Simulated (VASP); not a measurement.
A run of VASP 6.6.1 is set up as follows.

INCAR

```
SYSTEM = Pd
ALGO     = Normal         ! electronic algorithm
EDIFF    = 1E-7           ! SCF threshold, eV
ENCUT    = 520            ! plane-wave cutoff, eV
GGA      = RP             ! functional
ISIF     = 2              ! what is computed and relaxed
ISMEAR   = -1             ! smearing method
LASPH    = .TRUE.         ! aspherical terms in the spheres
LCHARG   = .FALSE.        ! write CHGCAR
LREAL    = .FALSE.        ! projectors in reciprocal space
LWAVE    = .FALSE.        ! write WAVECAR
NBANDS   = 22             ! bands
NELM     = 80             ! most SCF steps
PREC     = Accurate       ! precision mode
SIGMA    = 0.1            ! smearing width, eV
```

The input KPOINTS:

```
k-points
0
G
  9 9 13
  0 0 0
```

Contents of POSCAR:

```
Pd
1.0
    4.4869195881      0.0000000000      0.0000000000
   -2.2434597941      3.8857863480      0.0000000000
    0.0000000000      0.0000000000      2.6702554432
Pd
3
Direct
    0.0000000000      0.0000000000      1.0000000000
    0.3333333333      0.6666666667      0.5000000000
    0.6666666667      0.3333333333      0.5000000000
```

Potentials or basis: VASP PAW PBE potentials, release 64 (Pd).

Launch:

```sh
$ cat potpaw_PBE.64/Pd/POTCAR > POTCAR
$ mpirun -np 1 vasp_std > vasp.out
```

Predict the band gap on the k mesh.

zero (bands 15 and 16 overlap by 0.83 eV).

What does it give for the pressure?

6.1 GPa.

Stress tensor (GPa, compression positive):
```
6.04 0.00 0.00
0.00 6.04 0.00
0.00 0.00 6.27
```

Caveat: the cell stands under pressure; the PAW data sets were made with another functional, which shifts forces and pressure a little.

Timing: the RPBE single point behind this (3 atoms in its input) took 27 s of wall time on one MPI rank of Intel Xeon 6975P-C (Granite Rapids). The host was shared, so the time is rough.
